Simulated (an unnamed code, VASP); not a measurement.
K4Mn2O in VASP and in the unnamed code

Contents of POSCAR:

```
K4Mn2O
1.0
    0.0000000000      4.7782669700      0.0000000000
    4.7782669700      0.0000000000      0.0000000000
    2.3891334800      2.3891334800     -7.6744813600
K O Mn
4 1 2
Direct
    0.5000000000      0.0000000000      0.0000000000
    0.0000000000      0.5000000000      0.0000000000
    0.1553000000      0.1553000000      0.6894000000
    0.8447000000      0.8447000000      0.3106000000
    0.0000000000      0.0000000000      0.0000000000
    0.3539000000      0.3539000000      0.2922000000
    0.6461000000      0.6461000000      0.7078000000
```

Contents of INCAR.step1:

```
PREC = Accurate
ENCUT = 520
ISMEAR = -1
SIGMA = 0.1
LREAL = F
LASPH = T
NELM = 150
ISPIN = 2
MAGMOM = -0.02 -0.02 -0.02 -0.02 0 4.89 4.89
LMAXMIX = 4
NBANDS = 47
ISYM = 0
GGA = PE
ALGO = Normal
EDIFF = 1E-4
LWAVE = T
LCHARG = F
KPAR = 4
```

The input INCAR.step2:

```
PREC = Accurate
ENCUT = 520
EDIFF = 1E-7
ISMEAR = -1
SIGMA = 0.1
LREAL = F
LASPH = T
NELM = 150
ALGO = Normal
ISIF = 2
LWAVE = F
LCHARG = F
ISPIN = 2
MAGMOM = -0.02 -0.02 -0.02 -0.02 0 4.89 4.89
LORBIT = 11
LMAXMIX = 4
METAGGA = R2SCAN
LMIXTAU = T
NBANDS = 47
ISYM = 0
ISTART = 1
KPAR = 4
```

Contents of KPOINTS:

```
Automatic mesh
0
Gamma
  5 5 5
```

Input for the unnamed code:

```yaml
crystal:
  lattice:
    - [0.0, 4.77826697, 0.0]
    - [4.77826697, 0.0, 0.0]
    - [2.38913348, 2.38913348, -7.67448136]
  atoms:
    - { symbol: K, position: [0.5, 0.0, 0.0] }
    - { symbol: K, position: [0.0, 0.5, 0.0] }
    - { symbol: K, position: [0.1553, 0.1553, 0.6894] }
    - { symbol: K, position: [0.8447, 0.8447, 0.3106] }
    - { symbol: O, position: [0.0, 0.0, 0.0] }
    - { symbol: Mn, position: [0.3539, 0.3539, 0.2922] }
    - { symbol: Mn, position: [0.6461, 0.6461, 0.7078] }
  symmetry: { detect: false, time_reversal: true }
kpoints:
  mp_grid: { grid: [5, 5, 5], shift: [0, 0, 0] }
  band_path:
    path:
      - [0.0, 0.0, 0.0]
      - [0.5, 0.5, 0.5]
      - [0.5, 0.5, 0.25]
      - [0.0, 0.5, 0.0]
      - [0.0, 0.0, 0.0]
      - [0.0, 0.0, -0.5]
      - [0.0, 0.45154342, -0.27422829]
      - [0.0, 0.54845658, 0.27422829]
      - [0.0, 0.0, 0.0]
      - [0.5, 0.5, 0.5]
      - [0.45154342, 0.54845658, 0.5]
    npoints: 7
magnetization:
  spin_polarized: true
scf:
  occupations: { method: fermi_dirac }
  lower_state_search: "off"
  max_iter: 200
hamiltonian:
  pseudopotentials: { kind: paw }
  xc: r2scan
basis:
  ecutwfc: 500
  fft_grid_basis: typed
output:
  forces: true
  stress: true
  eigenvalues: true
  bader: true
  populations: true
  elf: true
  write_potential: true
  volumetric_format: npy
  dos:
    e_range: [-12, 8]
    de: 0.05
    projected: { site_lists: { K: [K], Mn: [Mn], O: [O] } }
  write_density: true
checkpoint:
  read: saved_state
```

Alike in both runs: task single point; functional r2SCAN; k mesh 5 × 5 × 5; collinear spin.

|  | VASP | unnamed code |
| --- | --- | --- |
| version | VASP 6.6.1 | unnamed code |
| potentials or method | VASP PAW PBE potentials, release 64 (K_sv, O, Mn_pv) | PAW plane waves |
| plane-wave cutoff (eV) | 520 | 500 |
| occupations | fermi-dirac, width 0.1 eV | fermi-dirac |
| valence electrons in the cell | 68 | 72 |

The unnamed code gave:

- pressure (GPa): 10.2
- traceless stress, the component that is largest in VASP (GPa): -0.81
- rms of the force components (eV/Å): 0.163
- net moment per atom (μB): 1.19
- size of the moment on the site where the two differ most (μB): 4.45

**Question.** Which values does VASP return?

**Answer.** Pressure (GPa): 10.4; traceless stress, the component that is largest in VASP (GPa): -0.80; rms of the force components (eV/Å): 0.172; net moment per atom (μB): 1.19; size of the moment on the site where the two differ most (μB): 4.30.

VASP's potentials were made for PBE, not for r2SCAN. Site moments also hang on the region over which each program counts them. Atom by atom the forces differ by 0.018 eV/Å (rms over components). VASP's potentials hold 68 valence electrons a cell and the unnamed code's 72, so a difference there can come from the potentials and not from the codes.

Run times:

|  | VASP | unnamed code |
| --- | --- | --- |
| wall time | not given | 9.1 min |
| run on | 4 cores (one MPI rank each) | 1 thread |
| processor | Intel Xeon Platinum 8488C (Sapphire Rapids) | Arm Neoverse V1 |
| launch command | `mpirun -np 4 vasp_std > vasp.out` | `dft run input.yaml --threads 1 --pin off --max-ram 2560MiB --backend cpu --events-out ev --progress --plain --runs-dir out` |

Each time is that of a single run on a shared host, so it is rough. A time includes anything else that the run computed. The unnamed code was a development build.
